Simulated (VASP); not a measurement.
Write the native input for VASP 6.6.1 that does the following.

* Task: single point
* Functional: LDA
* Potentials or basis: VASP PAW LDA potentials, release 64 (Al, O)
* Cutoff: 520 eV
* k mesh: 6 × 4 × 8
* Occupations: gaussian, width 0.05 eV
* Spin: no spin polarisation
* Dipole correction: no
* Further INCAR settings: ALGO = Normal; EDIFF = 1e-07; NBANDS = 35

The structure of Al2O3 lies in POSCAR:

```
Al2O3
1.0
    4.7762891407      0.0000000000      0.0000000000
    0.0000000000      9.9560459829      0.0000000000
    0.0000000000      0.0000000000      2.8556043873
Al O
4 6
Direct
    0.4138788494      0.3309999366      0.5000000000
    0.5861211506      0.6690000634      0.5000000000
    0.9138788494      0.1690000634      0.0000000000
    0.0861211506      0.8309999366      0.0000000000
    0.7315554251      0.2226862107      0.5000000000
    0.0000000000      0.0000000000      0.0000000000
    0.7684445749      0.7226862107      0.0000000000
    0.2315554251      0.2773137893      0.0000000000
    0.2684445749      0.7773137893      0.5000000000
    0.5000000000      0.5000000000      0.5000000000
```

This cell differs from its parent crystal: strain +0.040 along x and y, -0.040 along z.

One way to write it, as run:

INCAR

```
SYSTEM = Al2O3
PREC = Accurate
ENCUT = 520
EDIFF = 1E-7
ISMEAR = 0
SIGMA = 0.05
LREAL = .FALSE.
LASPH = .TRUE.
NELM = 80
ALGO = Normal
ISIF = 2
LWAVE = .FALSE.
LCHARG = .TRUE.
GGA = CA
LELF = .TRUE.
LVHAR = .TRUE.
NBANDS = 35
```

KPOINTS

```
regular mesh
0
G
  6 4 8
  0 0 0
```

Potentials or basis: VASP PAW LDA potentials, release 64 (Al, O).

Command:

```console
$ cat potpaw_LDA.64/Al/POTCAR potpaw_LDA.64/O/POTCAR > POTCAR
$ mpirun -np 1 vasp_std > vasp.out
```

Results of the run:

The pressure is -4.3 GPa and the largest force is 1.537 eV/Å. The band gap on the k mesh is 2.70 eV.

Caveat: the cell differs from its parent crystal (strain +0.040 along x and y, -0.040 along z); the stress differs along the axes, from -17 to 10 GPa; forces of over 1 eV/Å act on the atoms, so gaps and moduli don't describe the material at rest.

Run time: 2.7 min on 1 thread of Intel Xeon 8481C, on a shared host, peak memory 0.34 GiB.
